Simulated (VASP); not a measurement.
Input of a VASP 6.6.1 run:

File POSCAR:

```
WSe2
1.0
    3.4114494262      0.0000000000      0.0000000000
   -1.7057247131      2.9544018668      0.0000000000
    0.0000000000      0.0000000000     15.7574204158
W Se
1 2
Direct
    0.0000000000      0.0000000000      0.0000000000
    0.3333333333      0.6666666667      0.0997865200
    0.3333333333      0.6666666667      0.9002134800
```

File INCAR.step1:

```
SYSTEM = WSe2
  ALGO = Normal
  EDIFF = 1E-4
  ENCUT = 520
  GGA = PE
  ISMEAR = 0
  LASPH = .TRUE.
  LCHARG = .FALSE.
  LREAL = .FALSE.
  LWAVE = .TRUE.
  NBANDS = 20
  NELM = 80
  PREC = Accurate
  SIGMA = 0.05
```

INCAR.step2

```
SYSTEM = WSe2
  ALGO = Normal
  EDIFF = 1E-7
  ENCUT = 520
  ISIF = 2
  ISMEAR = 0
  ISTART = 1
  LASPH = .TRUE.
  LCHARG = .FALSE.
  LMIXTAU = .TRUE.
  LREAL = .FALSE.
  LWAVE = .FALSE.
  METAGGA = R2SCAN
  NBANDS = 20
  NELM = 80
  PREC = Accurate
  SIGMA = 0.05
```

KPOINTS

```
k-points
0
G
  12 12 2
  0 0 0
```

Potentials or basis: VASP PAW PBE potentials, release 64 (W_sv, Se).

Launch:

```console
$ cat potpaw_PBE.64/W_sv/POTCAR potpaw_PBE.64/Se/POTCAR > POTCAR
$ cp INCAR.step1 INCAR
$ mpirun -np 1 vasp_std > vasp.out
$ cp INCAR.step2 INCAR
$ mpirun -np 1 vasp_std > vasp.out
```

Estimate the largest force.

1.124 eV/Å.

Estimate the band gap on the k mesh.

0.89 eV (least direct gap 1.21 eV).

Forces on the atoms (eV/Å):
```
W    0.000  0.000  0.000
Se   0.000  0.000  1.124
Se   0.000  0.000 -1.124
```

Caveat: there is no dipole correction, which matters where the two faces differ; the PAW data sets were made with another functional, which shifts forces and pressure a little; spin-orbit coupling is left out, which moves the levels of the heavy elements.

The r2SCAN single point behind this (3 atoms in its input) took 7 min of wall time on one MPI rank of AMD EPYC 9R45 (Zen 5). The host was shared with other jobs, which can slow a run.
